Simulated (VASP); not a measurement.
# NaAuF3 (Pm-3m) in VASP: further runs, part 2 of 2

VASP 6.6.1. The steps go on from the part before.

## 3. Single point, LDA

This run uses another cell than the first one, of 15.70 Å³/atom.

Input file INCAR:

```
SYSTEM = NaAuF3
PREC = Accurate ; ENCUT = 600
EDIFF = 1E-6 ; ISMEAR = -1
SIGMA = 0.05 ; LREAL = .False.
LASPH = .True. ; NELM = 120
ALGO = Normal ; ISIF = 2
LWAVE = .False. ; LCHARG = .False.
NBANDS = 28 ; GGA_COMPAT = .False.
```

Input file KPOINTS:

```
Automatic mesh
0
Gamma
  4 4 4
  0 0 0
```

Input file POSCAR:

```
NaAuF3
1.0
    4.2815824609      0.0000000000      0.0000000000
    0.0000000000      4.2815824609      0.0000000000
    0.0000000000      0.0000000000      4.2815824609
Na Au F
1 1 3
Direct
    0.0000000000      0.0000000000      0.0000000000
    0.5000000000      0.5000000000      0.5000000000
    0.5000000000      0.5000000000      0.0000000000
    0.0000000000      0.5000000000      0.5000000000
    0.5000000000      0.0000000000      0.5000000000
```

Potentials or basis: VASP PAW LDA potentials, release 64 (Na_pv, Au, F).

The run is started by

```bash
cat potpaw_LDA.64/Na_pv/POTCAR potpaw_LDA.64/Au/POTCAR potpaw_LDA.64/F/POTCAR > POTCAR
mpirun -np 1 vasp_std > vasp.out
```

OUTCAR:

```text
SYSTEM = NaAuF3
   PREC = Accurate
   ENCUT = 600
   EDIFF = 1E-6
   ISMEAR = -1
   LREAL = .False.
   LASPH = .True.
   NELM = 120
   ISIF = 2

 ion  position               nearest neighbor table
   1  0.000  0.000  0.000-
   2  0.500  0.500  0.500-   3 2.14   4 2.14   5 2.14   3 2.14   5 2.14   4 2.14
   3  0.500  0.500  0.000-   2 2.14   2 2.14
   4  0.000  0.500  0.500-   2 2.14   2 2.14
   5  0.500  0.000  0.500-   2 2.14   2 2.14

  LATTYP: Found a simple cubic cell.
 ALAT       =     4.2815824609

  Lattice vectors:

 A1 = (   4.2815824609,   0.0000000000,   0.0000000000)
 A2 = (   0.0000000000,   4.2815824609,   0.0000000000)
 A3 = (   0.0000000000,   0.0000000000,   4.2815824609)

Analysis of symmetry for initial positions (statically):
=====================================================================
 Subroutine PRICEL returns:
 Original cell was already a primitive cell.

 Routine SETGRP: Setting up the symmetry group for a
 simple cubic supercell.

 Subroutine GETGRP returns: Found 48 space group operations
 (whereof 48 operations were pure point group operations)
 out of a pool of 48 trial point group operations.

The static configuration has the point symmetry O_h .

Analysis of symmetry for dynamics (positions and initial velocities):
=====================================================================
 Subroutine PRICEL returns:
 Original cell was already a primitive cell.

 Routine SETGRP: Setting up the symmetry group for a
 simple cubic supercell.

 Subroutine GETGRP returns: Found 48 space group operations
 (whereof 48 operations were pure point group operations)
 out of a pool of 48 trial point group operations.

The dynamic configuration has the point symmetry O_h .

 Subroutine INISYM returns: Found 48 space group operations
[... 104 lines left out ...]
   EFERMI_NEDOS =   21; number of points for ismear=-14 and -15
   IALGO  =     38    algorithm
   IMIX   =      4    mixing-type and parameters
     AMIX     =   0.40;   BMIX     =  1.00
     AMIX_MAG =   1.60;   BMIX_MAG =  1.00
  volume/ion in A,a.u.               =      15.70       105.93
  Fermi-wavevector in a.u.,A,eV,Ry     =   1.296658  2.450328 22.875768  1.681322
  Thomas-Fermi vector in A             =   2.428100
   LORBIT       =      0    0 simple, 1 ext, 2 COOP (PROOUT), +10 PAW based schemes
   GGA     = CA    functional components
   LHFCALC =     F    Hartree Fock is set to
   AEXX    =    0.0000 exact exchange contribution
   IVDW    =     0    specifies the selected vdW correction
   LEPSILON=     F    determine dielectric tensor
   LRPA    =     F    only Hartree local field effects (RPA)
 non-spin polarized calculation
  energy-cutoff  :      600.00
  volume of cell :       78.49
 maximum number of plane-waves:      2657
 NGX is ok and might be reduce to    36

 number of electron      39.0000011 magnetization

 Free energy of the ion-electron system (eV)
  ---------------------------------------------------
  ext. energy  EPLUGINS =         0.00000000
  ---------------------------------------------------
  free energy    TOTEN  =       -19.73094463 eV

  energy without entropy =      -19.71884663  energy(sigma->0) =      -19.72489563

 E-fermi :   1.9831     XC(G=0):  -9.5404

 val. band max:        1.7790324843   @ k =   0.5000   0.5000   0.2500
 cond. band min:       2.0005391356   @ k =   0.0000   0.0000   0.0000
 fundamental gap:      0.2215066513
 Fermi energy:         1.9831022549

 k-point     1 :       0.0000    0.0000    0.0000
  band No.  band energies     occupation
      1     -22.3489      2.00000
      2     -22.3489      2.00000
      3     -22.3489      2.00000
      4     -21.5146      2.00000
      5     -21.1269      2.00000
      6     -21.1269      2.00000
[... 299 lines left out ...]
     27       9.5996      0.00000
     28       9.5996      0.00000

------------------------ aborting loop because EDIFF is reached ----------------------------------------

  FORCE on cell =-STRESS in cart. coord.  units (eV):
  Direction    XX          YY          ZZ          XY          YZ          ZX
  --------------------------------------------------------------------------------------
  -------------------------------------------------------------------------------------
  Total        0.9135386      0.9135386      0.9135386      0.0000000     -0.0000000      0.0000000
  in kB       18.6476685     18.6476685     18.6476685      0.0000000     -0.0000000      0.0000000
  external PRESSURE =      18.6476685 kB  Pullay stress =       0.0000000 kB

 VOLUME and BASIS-vectors are now :
 -----------------------------------------------------------------------------
  energy-cutoff  :      600.00
  volume of cell :       78.49
      direct lattice vectors                 reciprocal lattice vectors
     4.281582461  0.000000000  0.000000000     0.233558505  0.000000000  0.000000000
     0.000000000  4.281582461  0.000000000     0.000000000  0.233558505  0.000000000
     0.000000000  0.000000000  4.281582461     0.000000000  0.000000000  0.233558505

 POSITION                                       TOTAL-FORCE (eV/Angst)
 -----------------------------------------------------------------------------------
      0.00000      0.00000      0.00000         0.000000      0.000000      0.000000
      2.14079      2.14079      2.14079         0.000000      0.000000      0.000000
      2.14079      2.14079      0.00000         0.000000      0.000000      0.000000
      0.00000      2.14079      2.14079         0.000000      0.000000      0.000000
      2.14079      0.00000      2.14079         0.000000      0.000000      0.000000
 -----------------------------------------------------------------------------------
    total drift:                                0.000000      0.000000      0.000000

  FREE ENERGIE OF THE ION-ELECTRON SYSTEM (eV)
  ---------------------------------------------------
  free  energy   TOTEN  =       -19.7309446251 eV

  energy  without entropy=      -19.7188466274  energy(sigma->0) =      -19.72489563
```

OSZICAR:

```text
N       E                     dE             d eps       ncg     rms          rms(c)
DAV:   1     0.400654250312E+03    0.40065E+03   -0.22169E+04   560   0.161E+03
DAV:   2     0.122771988912E+02   -0.38838E+03   -0.36583E+03   624   0.416E+02
DAV:   3    -0.216660256223E+02   -0.33943E+02   -0.33609E+02   648   0.127E+02
DAV:   4    -0.222723635304E+02   -0.60634E+00   -0.60572E+00   592   0.176E+01
DAV:   5    -0.222807658436E+02   -0.84023E-02   -0.84019E-02   620   0.210E+00    0.189E+01
DAV:   6    -0.199028347534E+02    0.23779E+01   -0.88773E+00   588   0.240E+01    0.150E+01
DAV:   7    -0.197893298273E+02    0.11350E+00   -0.62369E-01   568   0.678E+00    0.991E+00
DAV:   8    -0.197407287697E+02    0.48601E-01   -0.16900E-01   580   0.407E+00    0.212E+00
DAV:   9    -0.197312800573E+02    0.94487E-02   -0.26806E-02   620   0.122E+00    0.293E-01
DAV:  10    -0.197309946796E+02    0.28538E-03   -0.11711E-03   584   0.278E-01    0.117E-01
DAV:  11    -0.197309502178E+02    0.44462E-04   -0.11913E-04   692   0.103E-01    0.338E-02
DAV:  12    -0.197309449049E+02    0.53129E-05   -0.28564E-05   664   0.462E-02    0.210E-02
DAV:  13    -0.197309446251E+02    0.27974E-06   -0.19642E-06   436   0.104E-02
   1 F= -.19730945E+02 E0= -.19724896E+02  d E =-.120980E-01
```

stdout:

```text
POSCAR found type information on POSCAR NaAuF
 POSCAR found :  3 types and       5 ions
 scaLAPACK will be used
 LDA part: xc-table for (Slater(with rela. corr.)+CA(PZ))
 , standard interpolation
 POSCAR, INCAR and KPOINTS ok, starting setup
 FFT: planning ... GRIDC
 FFT: planning ... GRID_SOFT
 FFT: planning ... GRID
 WAVECAR not read
 entering main loop
```

Run time: 18 s. Hardware: 1 thread of Intel Xeon 8481C, shared host; peak memory 0.19 GiB.

Results:

```yaml
Free_energy: -19.7309 eV
Pressure: 1.9 GPa
Band_gap_on_the_k_mesh: zero (an odd number of electrons rules out a gap without spin polarisation)
```

Caveat: the k points lie up to 0.37 Å⁻¹ apart, too coarse for converged energies and pressures of a metal; spin-orbit coupling is left out, which moves the levels of the heavy elements; an odd number of electrons without spin polarisation forces a metal; a magnetic or distorted state may lie lower.

The gap in the log of VASP goes by the Fermi energy; the results here count the filled bands.